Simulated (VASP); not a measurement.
# NbSi2 (P6_222) in VASP: single point with PBEsol

Aim: the single point of NbSi2 with PBEsol.

Everything below comes from runs of VASP 6.6.1. Logs are shortened: lines on timing, memory, paths and dates and some standing lists are left out, and cuts for length are marked.

## Step 1: The cell of the first run

Symmetry: P6_222, No. 180, hexagonal system. Conventional cell: a = 4.768 Å, b = 4.768 Å, c = 6.574 Å, α = 90.00°, β = 90.00°, γ = 120.00°. Within 3.4 Å of Nb (site symmetry 222) lie 10 Si at 2.60 to 2.81 Å and 4 Nb at 3.24 Å. Si (site symmetry 2) has 9 Si at 2.56 to 3.31 Å and 5 Nb at 2.60 to 2.81 Å within 3.4 Å.

## Step 2: Single point, PBEsol

File INCAR:

```
ALGO = Normal
EDIFF = 1E-7
ENCUT = 520
GGA = PS
ISIF = 2
ISMEAR = 0
LASPH = T
LCHARG = T
LELF = T
LREAL = F
LVHAR = T
LWAVE = F
NBANDS = 42
NELM = 80
PREC = Accurate
SIGMA = 0.1
```

File KPOINTS:

```
k-points
0
Gamma
  10 10 7
```

File POSCAR:

```
NbSi2
1.0
    4.7681861851      0.0000000000      0.0000000000
   -2.3840930926      4.1293703663      0.0000000000
    0.0000000000      0.0000000000      6.5742512664
Nb Si
3 6
Direct
    0.5000000000      0.0000000000      0.5000000000
    0.5000000000      0.5000000000      0.8333333333
    0.0000000000      0.5000000000      0.1666666667
    0.1596860082      0.3193720163      0.5000000000
    0.8403139918      0.1596860082      0.8333333333
    0.6806279837      0.8403139918      0.1666666667
    0.8403139918      0.6806279837      0.5000000000
    0.1596860082      0.8403139918      0.8333333333
    0.3193720163      0.1596860082      0.1666666667
```

Potentials or basis: VASP PAW PBE potentials, release 64 (Nb_sv, Si).

Run with:

```sh
$ cat potpaw_PBE.64/Nb_sv/POTCAR potpaw_PBE.64/Si/POTCAR > POTCAR
$ mpirun -np 1 vasp_std > vasp.out
```

OUTCAR:

```text
EDIFF = 1E-7
   ENCUT = 520
   GGA = PS
   ISIF = 2
   ISMEAR = 0
   LASPH = T
   LREAL = F
   NELM = 80
   PREC = Accurate

 ion  position               nearest neighbor table
   1  0.500  0.000  0.500-   5 2.60   8 2.60   6 2.60   9 2.60   4 2.72   7 2.72   4 2.72   7 2.72
                             4 2.81   7 2.81
   2  0.500  0.500  0.833-   4 2.60   7 2.60   6 2.60   9 2.60   8 2.72   5 2.72   8 2.72   5 2.72
                             8 2.81   5 2.81
   3  0.000  0.500  0.167-   4 2.60   7 2.60   5 2.60   8 2.60   6 2.72   9 2.72   9 2.72   6 2.72
                             6 2.81   9 2.81
   4  0.160  0.319  0.500-   9 2.56   5 2.56   2 2.60   3 2.60   7 2.64   1 2.72   1 2.72   1 2.81
                             7 2.81   7 2.81
   5  0.840  0.160  0.833-   4 2.56   6 2.56   1 2.60   3 2.60   8 2.64   2 2.72   2 2.72   2 2.81
                             8 2.81   8 2.81
   6  0.681  0.840  0.167-   7 2.56   5 2.56   1 2.60   2 2.60   9 2.64   3 2.72   3 2.72   3 2.81
                             9 2.81   9 2.81
   7  0.840  0.681  0.500-   6 2.56   8 2.56   2 2.60   3 2.60   4 2.64   1 2.72   1 2.72   1 2.81
                             4 2.81   4 2.81
   8  0.160  0.840  0.833-   7 2.56   9 2.56   1 2.60   3 2.60   5 2.64   2 2.72   2 2.72   2 2.81
                             5 2.81   5 2.81
   9  0.319  0.160  0.167-   4 2.56   8 2.56   1 2.60   2 2.60   6 2.64   3 2.72   3 2.72   3 2.81
                             6 2.81   6 2.81

  LATTYP: Found a hexagonal cell.
 ALAT       =     4.7681861851
 C/A-ratio  =     1.3787740267

  Lattice vectors:

 A1 = (   4.7681861851,   0.0000000000,   0.0000000000)
 A2 = (  -2.3840930926,   4.1293703663,   0.0000000000)
 A3 = (   0.0000000000,   0.0000000000,   6.5742512664)

Analysis of symmetry for initial positions (statically):
=====================================================================
 Subroutine PRICEL returns:
 Original cell was already a primitive cell.

 Routine SETGRP: Setting up the symmetry group for a
 hexagonal supercell.

 Subroutine GETGRP returns: Found 12 space group operations
 (whereof  4 operations were pure point group operations)
 out of a pool of 24 trial point group operations.

The static configuration has the point symmetry D_2 .
 The point group associated with its full space group is D_6 .

Analysis of symmetry for dynamics (positions and initial velocities):
=====================================================================
 Subroutine PRICEL returns:
 Original cell was already a primitive cell.

 Routine SETGRP: Setting up the symmetry group for a
 hexagonal supercell.

 Subroutine GETGRP returns: Found 12 space group operations
 (whereof  4 operations were pure point group operations)
 out of a pool of 24 trial point group operations.

The dynamic configuration has the point symmetry D_2 .
 The point group associated with its full space group is D_6 .

 Subroutine INISYM returns: Found 12 space group operations
 (whereof  4 operations are pure point group operations),
 and found     1 'primitive' translations

----------------------------------------------------------------------------------------

                                     Primitive cell

  volume of cell :     129.4444

  direct lattice vectors                    reciprocal lattice vectors
     4.768186185  0.000000000  0.000000000     0.209723354  0.121083835  0.000000000
    -2.384093093  4.129370366  0.000000000     0.000000000  0.242167670  0.000000000
     0.000000000  0.000000000  6.574251266     0.000000000  0.000000000  0.152108576

  length of vectors
     4.768186185  4.768186185  6.574251266     0.242167670  0.242167670  0.152108576

  position of ions in fractional coordinates (direct lattice)
     0.500000000  0.000000000  0.500000000
     0.500000000  0.500000000  0.833333333
     0.000000000  0.500000000  0.166666667
     0.159686008  0.319372016  0.500000000
     0.840313992  0.159686008  0.833333333
     0.680627984  0.840313992  0.166666667
     0.840313992  0.680627984  0.500000000
     0.159686008  0.840313992  0.833333333
     0.319372016  0.159686008  0.166666667

  ion indices of the primitive-cell ions
   primitive index   ion index
                 1           1
                 2           2
                 3           3
                 4           4
                 5           5
                 6           6
                 7           7
                 8           8
                 9           9

----------------------------------------------------------------------------------------

 KPOINTS: k-points

Automatic generation of k-mesh.
 Grid dimensions read from file:
 generate k-points for:   10   10    7

 Generating k-lattice:

  Cartesian coordinates                     Fractional coordinates (reciprocal lattice)
     0.020972335  0.012108383  0.000000000     0.100000000  0.000000000  0.000000000
     0.000000000  0.024216767  0.000000000     0.000000000  0.100000000  0.000000000
     0.000000000  0.000000000  0.021729797     0.000000000  0.000000000  0.142857143

  Length of vectors
     0.024216767  0.024216767  0.021729797

  Shift w.r.t. Gamma in fractional coordinates (k-lattice)
     0.000000000  0.000000000  0.000000000

 Subroutine IBZKPT returns following result:
 ===========================================

 Found     56 irreducible k-points:

 Following reciprocal coordinates:
            Coordinates               Weight
  0.000000  0.000000  0.000000      1.000000
  0.100000  0.000000  0.000000      6.000000
  0.200000  0.000000  0.000000      6.000000
  0.300000  0.000000  0.000000      6.000000
  0.400000  0.000000  0.000000      6.000000
  0.500000 -0.000000  0.000000      3.000000
[... 16 lines left out ...]
  0.300000  0.100000  0.142857     24.000000
  0.400000  0.100000  0.142857     24.000000
 [... further k-points ...]
   k-points           NKPTS =     56   k-points in BZ     NKDIM =     56   number of bands    NBANDS=     42
   number of dos      NEDOS =    301   number of ions     NIONS =      9
   total plane-waves  NPLWV =  64800
   dimension x,y,z NGX =    36 NGY =   36 NGZ =   50
   dimension x,y,z NGXF=    72 NGYF=   72 NGZF=  100
   ions per type =               3   6
   NGX,Y,Z   is equivalent  to a cutoff of  12.55, 12.55, 12.64 a.u.
   NGXF,Y,Z  is equivalent  to a cutoff of  25.10, 25.10, 25.29 a.u.
 SYSTEM =  unknown system
   PREC   = accura    normal or accurate (medium, high low for compatibility)
   ISTART =      0    job   : 0-new  1-cont  2-samecut
   ICHARG =      2    charge: 1-file 2-atom 10-const
   ISPIN  =      1    spin polarized calculation?
   LNONCOLLINEAR =      F non collinear calculations
   LSORBIT =      F    spin-orbit coupling
   LASPH  =      T    aspherical Exc in radial PAW
   ENCUT  =  520.0 eV  38.22 Ry    6.18 a.u.   8.87  8.87 12.22*2*pi/ulx,y,z
   NELM   =     80;   NELMIN=  2; NELMDL= -5     # of ELM steps
   EDIFF  = 0.1E-06   stopping-criterion for ELM
   LREAL  =      F    real-space projection
   EDIFFG = 0.1E-05   stopping-criterion for IOM
   NSW    =      0    number of steps for IOM
   IBRION =     -1    ionic relax: 0-MD 1-quasi-New 2-CG
   NFREE  =      0    steps in history (QN), initial steepest desc. (CG)
   ISIF   =      2    stress and relaxation
   ISYM   =      2    0-nonsym 1-usesym 2-fastsym
   POTIM  = 0.5000    time-step for ionic-motion
   TEBEG  =    0.0;   TEEND  =   0.0 temperature during run
   PSTRESS=    0.0 pullay stress
   NELECT =      63.0000    total number of electrons
   NUPDOWN=      -1.0000    fix difference up-down
   EMIN   =  10.00;   EMAX   =-10.00  energy-range for DOS
   EFERMI =   0.00;   METHOD = LEGACY
   ISMEAR =     0;   SIGMA  =   0.10  broadening in eV -4-tet -1-fermi 0-gaus
   EFERMI_NEDOS =   21; number of points for ismear=-14 and -15
   IALGO  =     38    algorithm
   IMIX   =      4    mixing-type and parameters
     AMIX     =   0.40;   BMIX     =  1.00
     AMIX_MAG =   1.60;   BMIX_MAG =  1.00
  volume/ion in A,a.u.               =      14.38        97.06
  Fermi-wavevector in a.u.,A,eV,Ry     =   1.287737  2.433470 22.562093  1.658267
  Thomas-Fermi vector in A             =   2.419733
   LORBIT       =      0    0 simple, 1 ext, 2 COOP (PROOUT), +10 PAW based schemes
   GGA     = PS    functional components
   LHFCALC =     F    Hartree Fock is set to
   AEXX    =    0.0000 exact exchange contribution
   IVDW    =     0    specifies the selected vdW correction
   LEPSILON=     F    determine dielectric tensor
   LRPA    =     F    only Hartree local field effects (RPA)
 non-spin polarized calculation
 Gauss-broadening in eV      SIGMA  =   0.10
  energy-cutoff  :      520.00
  volume of cell :      129.44
 maximum number of plane-waves:      3511
 NGX is ok and might be reduce to    36

 number of electron      62.9999998 magnetization

 Free energy of the ion-electron system (eV)
  ---------------------------------------------------
  ext. energy  EPLUGINS =         0.00000000
  ---------------------------------------------------
  free energy    TOTEN  =       -73.30642209 eV

  energy without entropy =      -73.29073550  energy(sigma->0) =      -73.29857880

 E-fermi :  11.5361     XC(G=0): -12.1466

 val. band max:       11.5292459980   @ k =   0.4000   0.2000   0.1429
 cond. band min:      11.5402546353   @ k =   0.4000   0.1000   0.1429
 fundamental gap:      0.0110086373
 Fermi energy:        11.5360588621

 k-point     1 :       0.0000    0.0000    0.0000
  band No.  band energies     occupation
      1     -42.9348      2.00000
      2     -42.8949      2.00000
      3     -42.8949      2.00000
      4     -19.2256      2.00000
      5     -19.2256      2.00000
      6     -19.2145      2.00000
[... 34 lines left out ...]
     41      15.5197      0.00000
     42      15.5204      0.00000
[... 994 lines left out ...]
      2     -42.9080      2.00000
      3     -42.8949      2.00000
      4     -19.2878      2.00000
      5     -19.2572      2.00000
      6     -19.1868      2.00000
[... 34 lines left out ...]
     41      15.4390      0.00000
     42      15.7434      0.00000

 [... further k-points ...]

------------------------ aborting loop because EDIFF is reached ----------------------------------------

  FORCE on cell =-STRESS in cart. coord.  units (eV):
  Direction    XX          YY          ZZ          XY          YZ          ZX
  --------------------------------------------------------------------------------------
  -------------------------------------------------------------------------------------
  Total       -0.0590485     -0.0590485     -0.0339586      0.0000000      0.0000000      0.0000000
  in kB       -0.7308631     -0.7308631     -0.4203175      0.0000000      0.0000000      0.0000000
  external PRESSURE =      -0.6273479 kB  Pullay stress =       0.0000000 kB

 VOLUME and BASIS-vectors are now :
 -----------------------------------------------------------------------------
  energy-cutoff  :      520.00
  volume of cell :      129.44
      direct lattice vectors                 reciprocal lattice vectors
     4.768186185  0.000000000  0.000000000     0.209723354  0.121083835  0.000000000
    -2.384093093  4.129370366  0.000000000     0.000000000  0.242167670  0.000000000
     0.000000000  0.000000000  6.574251266     0.000000000  0.000000000  0.152108576

 POSITION                                       TOTAL-FORCE (eV/Angst)
 -----------------------------------------------------------------------------------
      2.38409      0.00000      3.28713        -0.000000     -0.000000     -0.000000
      1.19205      2.06469      5.47854        -0.000000     -0.000000     -0.000000
     -1.19205      2.06469      1.09571        -0.000000     -0.000000      0.000000
      0.00000      1.31881      3.28713         0.000000     -0.000136     -0.000000
      3.62607      0.65940      5.47854         0.000118     -0.000068     -0.000000
      1.24197      3.46997      1.09571         0.000118      0.000068     -0.000000
      2.38409      2.81057      3.28713        -0.000000      0.000136     -0.000000
     -1.24197      3.46997      5.47854        -0.000118      0.000068     -0.000000
      1.14212      0.65940      1.09571        -0.000118     -0.000068     -0.000000
 -----------------------------------------------------------------------------------
    total drift:                               -0.000000      0.000000     -0.000001

  FREE ENERGIE OF THE ION-ELECTRON SYSTEM (eV)
  ---------------------------------------------------
  free  energy   TOTEN  =       -73.3064220870 eV

  energy  without entropy=      -73.2907355045  energy(sigma->0) =      -73.29857880
```

Run time: 4.2 min. Hardware: 1 thread of AMD EPYC 9R45 (Zen 5), shared host; peak memory 0.36 GiB.

Results:

```yaml
Free_energy: -73.3064 eV
Pressure: -0.1 GPa
Band_gap_on_the_k_mesh: zero (an odd number of electrons rules out a gap without spin polarisation)
```

Levels at points of the mesh, in eV from the Fermi level:
```
           k point  band 30  band 31  band 32  band 33  band 34  band 35
(0.00, 0.00, 0.00)    -1.97    -1.97    -1.03     0.75     3.27     3.36
(0.50, 0.00, 0.00)    -0.74    -0.14     0.05     0.77     1.24     1.64
```

Caveat: the PAW data sets were made with another functional, which shifts forces and pressure a little; an odd number of electrons without spin polarisation forces a metal; a magnetic or distorted state may lie lower.
